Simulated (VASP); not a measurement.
Wanted: the native input for a VASP 6.6.1 run.

```yaml
Task: single point
Functional: PBE
Dispersion: D3(BJ)
Potentials_or_basis: VASP PAW PBE potentials, release 64 (Al, P)
Cutoff: 400 eV
k_mesh: 9 × 9 × 1
Occupations: gaussian, width 0.05 eV
Spin: no spin polarisation
Dipole_correction: yes
Further_INCAR_settings: ALGO = Normal; EDIFF = 1e-06; NBANDS = 16; NELMDL = -8
```

The structure of AlP lies in POSCAR:

```
AlP
1.0
    3.9263056458      0.0000000000      0.0000000000
   -1.9631528229      3.4002804323      0.0000000000
    0.0000000000      0.0000000000     17.5175017991
Al P
2 2
Direct
    0.3333333333      0.6666666667      0.2573854966
    0.5000000000      1.0000000000      0.5090624166
    0.6666666667      0.3333333333      0.2568859448
    0.1666666667      1.3333333333      0.5085628648
```

This cell differs from its parent crystal: layers slid over each other.

These files were run (other wordings do the same):

INCAR

```
SYSTEM = AlP
PREC = Accurate
ENCUT = 400
EDIFF = 1E-6
ISMEAR = 0
SIGMA = 0.05
LREAL = .False.
LASPH = .True.
NELM = 120
ALGO = Normal
ISIF = 2
LWAVE = .False.
LCHARG = .False.
LDIPOL = .True.
IDIPOL = 3
DIPOL = 0.5 0.5 0.383
GGA = PE
IVDW = 12
NBANDS = 16
GGA_COMPAT = .False.
NELMDL = -8
```

KPOINTS

```
regular mesh
0
Gamma
  9 9 1
  0 0 0
```

Potentials or basis: VASP PAW PBE potentials, release 64 (Al, P).

The run is started by

```bash
$ cat potpaw_PBE.64/Al/POTCAR potpaw_PBE.64/P/POTCAR > POTCAR
$ mpirun -np 1 vasp_std > vasp.out
```

Results of the run:

```
Largest force              : 0.089 eV/Å
Band gap on the k mesh     : 2.10 eV (least direct gap 2.16 eV)
Dispersion energy per atom : -0.160 eV
```

Caveat: the cell differs from its parent crystal (layers slid over each other).

Wall time 3 min on 1 thread of Intel Xeon 8481C, with other jobs on the host, peak memory 0.3 GiB.
